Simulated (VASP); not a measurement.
# SiC (F-43m) in VASP: single point with r2SCAN+rVV10

Aim: the single point of SiC with r2SCAN+rVV10.

All numbers are computed with VASP 6.6.1; they aren't measurements. Logs are shortened: lines on timing, memory, paths and dates and some standing lists are left out, and cuts for length are marked.

## 1. The cell of the first run

It takes space group F-43m (No. 216, cubic). Conventional cell: a = 4.353 Å, b = 4.353 Å, c = 4.353 Å, α = 90.00°, β = 90.00°, γ = 90.00°. Within 2.5 Å of Si (site symmetry -43m) lie 4 C at 1.88 Å. Within 2.5 Å of C (site symmetry -43m) lie 4 Si at 1.88 Å.

## 2. Single point, r2SCAN+rVV10

POSCAR reads:

```
SiC
1.0
    0.0000000000      2.1762756922      2.1762756922
    2.1762756922      0.0000000000      2.1762756922
    2.1762756922      2.1762756922      0.0000000000
Si C
1 1
Direct
    0.7500000000      0.7500000000      0.7500000000
    0.0000000000      0.0000000000      0.0000000000
```

INCAR.step1 reads:

```
PREC = Accurate
ENCUT = 660
ISMEAR = 0
SIGMA = 0.02
LREAL = False
LASPH = True
NELM = 120
NBANDS = 11
GGA = PE
ALGO = Normal
EDIFF = 1E-5
LWAVE = True
LCHARG = False
GGA_COMPAT = False
```

INCAR.step2 reads:

```
PREC = Accurate
ENCUT = 660
EDIFF = 1E-6
ISMEAR = 0
SIGMA = 0.02
LREAL = False
LASPH = True
NELM = 120
ALGO = Normal
ISIF = 2
LWAVE = False
LCHARG = False
METAGGA = R2SCAN
LMIXTAU = True
LUSE_VDW = True
IVDW_NL = 2
BPARAM = 11.95
CPARAM = 0.0093
NBANDS = 11
ISTART = 1
GGA_COMPAT = False
```

KPOINTS reads:

```
regular mesh
0
Gamma
  10 10 10
```

Potentials or basis: VASP PAW PBE potentials, release 64 (Si, C).

Launch:

```
> cat potpaw_PBE.64/Si/POTCAR potpaw_PBE.64/C/POTCAR > POTCAR
> cp INCAR.step1 INCAR
> mpirun -np 1 vasp_std > vasp.out
> cp INCAR.step2 INCAR
> mpirun -np 1 vasp_std > vasp.out
```

OUTCAR:

```text
PREC = Accurate
   ENCUT = 660
   EDIFF = 1E-6
   ISMEAR = 0
   LREAL = False
   LASPH = True
   NELM = 120
   ISIF = 2
   METAGGA = R2SCAN
   IVDW_NL = 2
   BPARAM = 11.95
   ISTART = 1

 ion  position               nearest neighbor table
   1  0.750  0.750  0.750-   2 1.88   2 1.88   2 1.88   2 1.88
   2  0.000  0.000  0.000-   1 1.88   1 1.88   1 1.88   1 1.88

  LATTYP: Found a face centered cubic cell.
 ALAT       =     4.3525513844

  Lattice vectors:

 A1 = (   0.0000000000,   2.1762756922,   2.1762756922)
 A2 = (   2.1762756922,   0.0000000000,   2.1762756922)
 A3 = (   2.1762756922,   2.1762756922,   0.0000000000)

Analysis of symmetry for initial positions (statically):
=====================================================================
 Subroutine PRICEL returns:
 Original cell was already a primitive cell.

 Routine SETGRP: Setting up the symmetry group for a
 face centered cubic supercell.

 Subroutine GETGRP returns: Found 24 space group operations
 (whereof 24 operations were pure point group operations)
 out of a pool of 48 trial point group operations.

The static configuration has the point symmetry T_d .

Analysis of symmetry for dynamics (positions and initial velocities):
=====================================================================
 Subroutine PRICEL returns:
 Original cell was already a primitive cell.

 Routine SETGRP: Setting up the symmetry group for a
 face centered cubic supercell.

 Subroutine GETGRP returns: Found 24 space group operations
 (whereof 24 operations were pure point group operations)
 out of a pool of 48 trial point group operations.

The dynamic configuration has the point symmetry T_d .

 Subroutine INISYM returns: Found 24 space group operations
 (whereof 24 operations are pure point group operations),
 and found     1 'primitive' translations

----------------------------------------------------------------------------------------

                                     Primitive cell

  volume of cell :      20.6144

  direct lattice vectors                    reciprocal lattice vectors
     0.000000000  2.176275692  2.176275692    -0.229750303  0.229750303  0.229750303
     2.176275692  0.000000000  2.176275692     0.229750303 -0.229750303  0.229750303
     2.176275692  2.176275692  0.000000000     0.229750303  0.229750303 -0.229750303

  length of vectors
     3.077718599  3.077718599  3.077718599     0.397939198  0.397939198  0.397939198

  position of ions in fractional coordinates (direct lattice)
     0.750000000  0.750000000  0.750000000
     0.000000000  0.000000000  0.000000000

  ion indices of the primitive-cell ions
   primitive index   ion index
                 1           1
                 2           2

----------------------------------------------------------------------------------------

 KPOINTS: regular mesh

Automatic generation of k-mesh.
 Grid dimensions read from file:
 generate k-points for:   10   10   10

 Generating k-lattice:

  Cartesian coordinates                     Fractional coordinates (reciprocal lattice)
    -0.022975030  0.022975030  0.022975030     0.100000000  0.000000000  0.000000000
     0.022975030 -0.022975030  0.022975030     0.000000000  0.100000000  0.000000000
     0.022975030  0.022975030 -0.022975030     0.000000000  0.000000000  0.100000000

  Length of vectors
     0.039793920  0.039793920  0.039793920

  Shift w.r.t. Gamma in fractional coordinates (k-lattice)
     0.000000000  0.000000000  0.000000000

 Subroutine IBZKPT returns following result:
 ===========================================

 Found     47 irreducible k-points:

 Following reciprocal coordinates:
            Coordinates               Weight
  0.000000  0.000000  0.000000      1.000000
  0.100000  0.000000  0.000000      8.000000
  0.200000  0.000000  0.000000      8.000000
  0.300000  0.000000  0.000000      8.000000
  0.400000  0.000000  0.000000      8.000000
  0.500000  0.000000  0.000000      4.000000
[... 16 lines left out ...]
  0.300000  0.300000  0.000000      6.000000
  0.400000  0.300000  0.000000     24.000000
 [... further k-points ...]
   k-points           NKPTS =     47   k-points in BZ     NKDIM =     47   number of bands    NBANDS=     11
   number of dos      NEDOS =    301   number of ions     NIONS =      2
   total plane-waves  NPLWV =  21952
   dimension x,y,z NGX =    28 NGY =   28 NGZ =   28
   dimension x,y,z NGXF=    56 NGYF=   56 NGZF=   56
   ions per type =               1   1
   NGX,Y,Z   is equivalent  to a cutoff of  15.12, 15.12, 15.12 a.u.
   NGXF,Y,Z  is equivalent  to a cutoff of  30.25, 30.25, 30.25 a.u.
 SYSTEM =  unknown system
   PREC   = accura    normal or accurate (medium, high low for compatibility)
   ISTART =      1    job   : 0-new  1-cont  2-samecut
   ICHARG =      0    charge: 1-file 2-atom 10-const
   ISPIN  =      1    spin polarized calculation?
   LNONCOLLINEAR =      F non collinear calculations
   LSORBIT =      F    spin-orbit coupling
   LASPH  =      T    aspherical Exc in radial PAW
   ENCUT  =  660.0 eV  48.51 Ry    6.96 a.u.   6.45  6.45  6.45*2*pi/ulx,y,z
   NELM   =    120;   NELMIN=  2; NELMDL=  0     # of ELM steps
   EDIFF  = 0.1E-05   stopping-criterion for ELM
   LREAL  =      F    real-space projection
   EDIFFG = 0.1E-04   stopping-criterion for IOM
   NSW    =      0    number of steps for IOM
   IBRION =     -1    ionic relax: 0-MD 1-quasi-New 2-CG
   NFREE  =      0    steps in history (QN), initial steepest desc. (CG)
   ISIF   =      2    stress and relaxation
   ISYM   =      2    0-nonsym 1-usesym 2-fastsym
   POTIM  = 0.5000    time-step for ionic-motion
   TEBEG  =    0.0;   TEEND  =   0.0 temperature during run
   PSTRESS=    0.0 pullay stress
   NELECT =       8.0000    total number of electrons
   NUPDOWN=      -1.0000    fix difference up-down
   EMIN   =  10.00;   EMAX   =-10.00  energy-range for DOS
   EFERMI =   0.00;   METHOD = LEGACY
   ISMEAR =     0;   SIGMA  =   0.02  broadening in eV -4-tet -1-fermi 0-gaus
   EFERMI_NEDOS =   21; number of points for ismear=-14 and -15
   IALGO  =     38    algorithm
   IMIX   =      4    mixing-type and parameters
     AMIX     =   0.40;   BMIX     =  1.00
     AMIX_MAG =   1.60;   BMIX_MAG =  1.00
  volume/ion in A,a.u.               =      10.31        69.56
  Fermi-wavevector in a.u.,A,eV,Ry     =   1.194119  2.256558 19.400820  1.425920
  Thomas-Fermi vector in A             =   2.330117
   LORBIT       =      0    0 simple, 1 ext, 2 COOP (PROOUT), +10 PAW based schemes
   METAGGA = R2SCAN    functional components
   LHFCALC =     F    Hartree Fock is set to
   AEXX    =    0.0000 exact exchange contribution
   IVDW_NL    =     2    kernel type
   BPARAM     =11.9500
   IVDW    =     0    specifies the selected vdW correction
   LEPSILON=     F    determine dielectric tensor
   LRPA    =     F    only Hartree local field effects (RPA)
 non-spin polarized calculation
 Gauss-broadening in eV      SIGMA  =   0.02
  energy-cutoff  :      660.00
  volume of cell :       20.61
 maximum number of plane-waves:       821
 NGX is ok and might be reduce to    28

 number of electron       8.0000000 magnetization

 Free energy of the ion-electron system (eV)
  ---------------------------------------------------
  ext. energy  EPLUGINS =         0.00000000
  ---------------------------------------------------
  free energy    TOTEN  =       -19.22640556 eV

  energy without entropy =      -19.22640556  energy(sigma->0) =      -19.22640556

 E-fermi :   8.1326     XC(G=0): -11.9800

 val. band max:        8.0218088875   @ k =   0.0000   0.0000   0.0000
 cond. band min:       9.7118673785   @ k =   0.5000   0.5000   0.0000
 fundamental gap:      1.6900584910
 Fermi energy:         8.1326197732

 k-point     1 :       0.0000    0.0000    0.0000
  band No.  band energies     occupation
      1      -8.1978      2.00000
      2       8.0218      2.00000
      3       8.0218      2.00000
      4       8.0218      2.00000
      5      14.8795      0.00000
      6      15.8900      0.00000
      7      15.8900      0.00000
      8      15.8900      0.00000
      9      23.2473      0.00000
     10      23.2473      0.00000
     11      25.7898      0.00000

 k-point     2 :       0.1000    0.0000    0.0000
  band No.  band energies     occupation
      1      -7.9946      2.00000
      2       6.9703      2.00000
      3       7.8819      2.00000
      4       7.8819      2.00000
      5      15.1290      0.00000
      6      16.1496      0.00000
      7      16.1496      0.00000
      8      16.2368      0.00000
      9      22.3005      0.00000
     10      22.3005      0.00000
     11      25.3947      0.00000

 k-point     3 :       0.2000    0.0000    0.0000
  band No.  band energies     occupation
      1      -7.3950      2.00000
      2       4.7542      2.00000
      3       7.5595      2.00000
      4       7.5595      2.00000
      5      14.8165      0.00000
      6      16.5282      0.00000
      7      16.5282      0.00000
      8      17.5816      0.00000
      9      21.6330      0.00000
     10      21.6330      0.00000
     11      24.4437      0.00000

 k-point     4 :       0.3000    0.0000    0.0000
  band No.  band energies     occupation
      1      -6.4396      2.00000
      2       2.3411      2.00000
      3       7.2263      2.00000
      4       7.2263      2.00000
      5      14.4009      0.00000
      6      16.3649      0.00000
      7      16.3649      0.00000
      8      18.6464      0.00000
      9      22.5440      0.00000
     10      22.5440      0.00000
     11      24.1983      0.00000

 k-point     5 :       0.4000    0.0000    0.0000
  band No.  band energies     occupation
      1      -5.2726      2.00000
      2       0.2177      2.00000
      3       6.9950      2.00000
      4       6.9950      2.00000
      5      14.1252      0.00000
      6      15.9537      0.00000
      7      15.9537      0.00000
      8      18.9566      0.00000
      9      24.6358      0.00000
     10      24.6358      0.00000
     11      24.8923      0.00000
[... 211 lines left out ...]
 k-point    21 :      -0.3000    0.2000    0.0000
  band No.  band energies     occupation
      1      -5.0346      2.00000
      2       1.3315      2.00000
      3       4.0624      2.00000
      4       6.7922      2.00000
      5      14.1490      0.00000
      6      16.9690      0.00000
      7      17.4110      0.00000
      8      19.1677      0.00000
      9      21.5094      0.00000
     10      24.5764      0.00000
     11      28.2517      0.00000

 k-point    22 :      -0.2000    0.2000    0.0000
  band No.  band energies     occupation
      1      -6.1186      2.00000
      2       2.9940      2.00000
      3       4.6835      2.00000
      4       7.3410      2.00000
      5      15.1760      0.00000
      6      16.7040      0.00000
      7      17.0254      0.00000
      8      17.9409      0.00000
      9      20.2102      0.00000
     10      24.5263      0.00000
     11      28.2892      0.00000

 k-point    23 :       0.3000    0.3000    0.0000
  band No.  band energies     occupation
      1      -5.8415      2.00000
      2       3.4493      2.00000
      3       5.5421      2.00000
      4       5.5421      2.00000
      5      11.6186      0.00000
      6      14.1572      0.00000
      7      20.4381      0.00000
      8      20.4381      0.00000
      9      21.4073      0.00000
     10      26.0087      0.00000
     11      30.9596      0.00000

 k-point    24 :       0.4000    0.3000    0.0000
  band No.  band energies     occupation
      1      -4.9495      2.00000
      2       2.1774      2.00000
      3       4.7359      2.00000
      4       5.2657      2.00000
      5      11.2941      0.00000
      6      14.1746      0.00000
      7      20.5490      0.00000
      8      20.8513      0.00000
      9      22.8907      0.00000
     10      27.1361      0.00000
     11      30.5565      0.00000

 [... further k-points ...]

------------------------ aborting loop because EDIFF is reached ----------------------------------------

  FORCE on cell =-STRESS in cart. coord.  units (eV):
  Direction    XX          YY          ZZ          XY          YZ          ZX
  --------------------------------------------------------------------------------------
  -------------------------------------------------------------------------------------
  Total       -0.0501212     -0.0501212     -0.0501212     -0.0000000      0.0000000      0.0000000
  in kB       -3.8954777     -3.8954777     -3.8954777     -0.0000000      0.0000000      0.0000000
  external PRESSURE =      -3.8954777 kB  Pullay stress =       0.0000000 kB

 VOLUME and BASIS-vectors are now :
 -----------------------------------------------------------------------------
  energy-cutoff  :      660.00
  volume of cell :       20.61
      direct lattice vectors                 reciprocal lattice vectors
     0.000000000  2.176275692  2.176275692    -0.229750303  0.229750303  0.229750303
     2.176275692  0.000000000  2.176275692     0.229750303 -0.229750303  0.229750303
     2.176275692  2.176275692  0.000000000     0.229750303  0.229750303 -0.229750303

 POSITION                                       TOTAL-FORCE (eV/Angst)
 -----------------------------------------------------------------------------------
      3.26441      3.26441      3.26441         0.000000     -0.000000      0.000000
      0.00000      0.00000      0.00000         0.000000      0.000000     -0.000000
 -----------------------------------------------------------------------------------
    total drift:                               -0.000000     -0.000000     -0.000000

  FREE ENERGIE OF THE ION-ELECTRON SYSTEM (eV)
  ---------------------------------------------------
  free  energy   TOTEN  =       -19.2264055630 eV

  energy  without entropy=      -19.2264055630  energy(sigma->0) =      -19.22640556
```

Wall time 2 min (1 thread of Intel Xeon (Emerald Rapids), shared host); peak memory 0.26 GiB.

Results:

| Quantity | Value |
| --- | --- |
| Free energy | -19.2264 eV |
| Pressure | -0.4 GPa |
| Band gap on the k mesh | 1.69 eV (least direct gap 5.04 eV) |

Caveat: the PAW data sets were made with another functional, which shifts forces and pressure a little.
